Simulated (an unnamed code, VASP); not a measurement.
One calculation of Si2Mo, two programs

Contents of INCAR:

```
PREC = Accurate ; ENCUT = 500
EDIFF = 1E-7 ; ISMEAR = -1
SIGMA = 0.08 ; LREAL = F
LASPH = T ; NELM = 300
ALGO = All ; ISIF = 3
LWAVE = F ; LCHARG = F
GGA = PE ; IBRION = 2
NSW = 60 ; EDIFFG = -0.005
GGA_COMPAT = F ; NELMIN = 4
ISEARCH = 1 ; KPAR = 4
```

File KPOINTS:

```
Automatic mesh
0
Gamma
  9 9 7
```

The input POSCAR:

```
Si2Mo
1.0
    4.0911126373      0.0000000000      0.0000000000
   -2.0455563187      3.5430074737      0.0000000000
    0.0000000000      0.0000000000      4.5002239010
Mo Si
1 2
Direct
    0.0000000000      0.0000000000      0.0000000000
    0.3333333333      0.6666666667      0.5000000000
    0.6666666667      0.3333333333      0.5000000000
```

Input for the unnamed code:

```yaml
crystal:
  lattice:
    - [4.0911126373, 0.0, 0.0]
    - [-2.0455563187, 3.5430074737, 0.0]
    - [0.0, 0.0, 4.500223901]
  atoms:
    - { symbol: Mo, position: [0.0, 0.0, 0.0] }
    - { symbol: Si, position: [0.3333333333, 0.6666666667, 0.5] }
    - { symbol: Si, position: [0.6666666667, 0.3333333333, 0.5] }
kpoints:
  mp_grid: { grid: [9, 9, 7] }
scf:
  occupations: { method: fermi_dirac, width: 0.08 }
hamiltonian:
  xc: pbe
  pseudopotentials: { kind: paw }
output:
  forces: true
  stress: true
  write_density: true
  write_potential: true
  elf: true
  volumetric_format: npy
relax:
  f_tol: 0.005
  max_steps: 40
  cell: {}
```

Alike in both runs: task relaxation of cell and atoms; functional PBE; k mesh 9 × 9 × 7; occupations fermi-dirac, width 0.08 eV; no spin polarisation.

|  | VASP | unnamed code |
| --- | --- | --- |
| version | VASP 6.6.1 | unnamed code |
| potentials or method | VASP PAW PBE potentials, release 64 (Mo_sv, Si) | PAW with the unnamed code's default frozen-core files, scalar-relativistic |
| plane-wave cutoff (eV) | 500 | 420 |
| valence electrons in the cell | 22 | 22 |

|  | VASP | unnamed code | unnamed code less VASP |
| --- | --- | --- | --- |
| relaxed volume (Å³/atom) | 13.99 | 13.98 | -0.006 |
| relaxed length of the cell vector where the two differ most in proportion (Å) | 2.610 | 2.609 | -0.0012 |

Noted on VASP's run: the volume moved by over 15 %.

Run times:

- unnamed code: 28 s of wall time on 1 thread of an Arm Neoverse V2, started by `dft run input.yaml --threads 1 --pin off --max-ram 3072MiB --backend cpu --events-out ev --progress --plain --runs-dir out`.

Each time is that of a single run on a shared host, so it is rough. The unnamed code's time covers its whole relaxation, of 14 steps. The unnamed code was a development build.
